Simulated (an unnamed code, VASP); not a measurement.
One calculation of Ru, two programs

The input INCAR:

```
PREC = Accurate
ENCUT = 600
EDIFF = 1E-6
ISMEAR = 0
SIGMA = 0.1
LREAL = False
LASPH = True
NELM = 100
ALGO = Normal
ISIF = 3
LWAVE = False
LCHARG = False
GGA = PS
IBRION = 2
NSW = 90
EDIFFG = -0.04
```

KPOINTS

```
regular mesh
0
Gamma
  9 9 9
```

Contents of POSCAR:

```
Ru
1.0
    1.4130400140      0.8158190324      6.8291337230
   -1.4130400140      0.8158190324      6.8291337230
    0.0000000000     -1.6316380650      6.8291337230
Ru
3
Direct
    0.0000000000      0.0000000000      0.0000000000
    0.2222200000      0.2222200000      0.2222200000
    0.7777800000      0.7777800000      0.7777800000
```

Input for the unnamed code:

```yaml
crystal:
  lattice:
    - [1.413040014, 0.8158190324, 6.829133723]
    - [-1.413040014, 0.8158190324, 6.829133723]
    - [0.0, -1.631638065, 6.829133723]
  atoms:
    - { symbol: Ru, position: [0.0, 0.0, 0.0] }
    - { symbol: Ru, position: [0.22222, 0.22222, 0.22222] }
    - { symbol: Ru, position: [0.77778, 0.77778, 0.77778] }
basis:
  ecutwfc: 420
kpoints:
  mp_grid: { grid: [9, 9, 9] }
hamiltonian:
  xc: pbesol
scf:
  occupations: { method: gaussian, width: 0.1 }
  lower_state_search: "off"
output:
  forces: true
  stress: true
  eigenvalues: true
relax:
  adjacent_minimum: "off"
  f_tol: 0.04
  max_steps: 70
  cell: { stress_tol: 0.4 }
```

Alike in both runs: task relaxation of cell and atoms; functional PBEsol; k mesh 9 × 9 × 9; occupations gaussian, width 0.1 eV; no spin polarisation.

|  | VASP | unnamed code |
| --- | --- | --- |
| version | VASP 6.6.1 | unnamed code |
| potentials or method | VASP PAW PBE potentials, release 64 (Ru_pv), cutoff 600 eV | scalar-relativistic, plane waves, PAW |
| valence electrons in the cell | 42 | 48 |

The unnamed code gave:

* gap on the k mesh at the Fermi level, each at its own relaxed structure (eV): none
* relaxed volume (Å³/atom): 13.36
* relaxed cell length with the largest relative difference (Å): 6.591

Which values does VASP return?

gap on the k mesh at the Fermi level, each at its own relaxed structure (eV): none; relaxed volume (Å³/atom): 13.35; relaxed cell length with the largest relative difference (Å): 6.585.

VASP's potentials were made for PBE, not for PBEsol. A gap of «none» marks a metal or a gap that the smearing closes. VASP's potentials hold 42 valence electrons a cell and the unnamed code's 48, so a difference there can come from the potentials and not from the codes.

Noted on VASP's run: the volume moved by over 15 %.
